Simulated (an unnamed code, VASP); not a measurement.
## Sc: VASP beside the unnamed code

```
CELL_PARAMETERS angstrom
3.25542 0.00000 0.00000
-1.62771 2.81928 0.00000
0.00000 0.00000 5.44217
ATOMIC_POSITIONS crystal
Sc 0.33333 0.66667 0.25000
Sc 0.66667 0.33333 0.75000
```

Alike in both runs: task single point; functional PBEsol; k mesh 18 × 18 × 10; occupations gaussian, width 0.15 eV; no spin polarisation.

```csv
,VASP,unnamed code
version,VASP 6.6.1,unnamed code
potentials or method,"VASP PAW PBE potentials, release 64 (Sc_sv)","scalar-relativistic, plane waves, PAW"
plane-wave cutoff (eV),520,420
valence electrons in the cell,22,22
```

```tsv
	VASP	unnamed code	unnamed code less VASP
gap on the k mesh at the Fermi level (eV)	none	none	-
pressure (GPa)	-2.6	-2.6	-0.02
traceless stress, the component that is largest in VASP (GPa)	-3.14	-3.14	+0.004
```

VASP's potentials were made for PBE, not for PBEsol. A gap of «none» marks a metal or a gap that the smearing closes.
